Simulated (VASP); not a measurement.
MgSi: single point with PBE

The system is MgSi.

```xyz
2
Lattice="0.0000 2.3574 2.3574 2.3574 0.0000 2.3574 2.3574 2.3574 0.0000" Properties=species:S:1:pos:R:3 pbc="T T T"
Mg    0.0000    0.0000    0.0000
Si    2.3574    2.3574    2.3574
```

| Item | Value |
| --- | --- |
| Program | VASP 6.6.1 |
| Task | single point |
| Functional | PBE |
| Potentials or basis | VASP PAW PBE potentials, release 64 (Mg, Si) |
| Cutoff | 600 eV |
| k mesh | 8 × 8 × 8 |
| Occupations | gaussian, width 0.1 eV |
| Spin | no spin polarisation |

```
Pressure               : 60.5 GPa
Band gap on the k mesh : zero (bands 3 and 4 overlap by 6.19 eV)
```

Levels at points of the mesh, in eV from the Fermi level:
| k point | band 1 | band 2 | band 3 | band 4 | band 5 | band 6 | band 7 | band 8 |
| --- | --- | --- | --- | --- | --- | --- | --- | --- |
| (0.00, 0.00, 0.00) | -12.43 | 3.67 | 3.67 | 3.67 | 6.12 | 6.12 | 6.12 | 9.55 |
| (0.50, 0.00, 0.00) | -8.58 | -6.49 | 1.82 | 1.82 | 5.79 | 5.79 | 6.12 | 11.01 |
| (0.50, 0.50, 0.00) | -7.03 | -5.64 | -0.67 | -0.67 | 1.51 | 3.03 | 13.02 | 16.91 |

Run time: 13 s on 1 thread of Intel Xeon 8481C (shared host), peak memory 0.16 GiB.

Caveat: the cell stands under pressure.
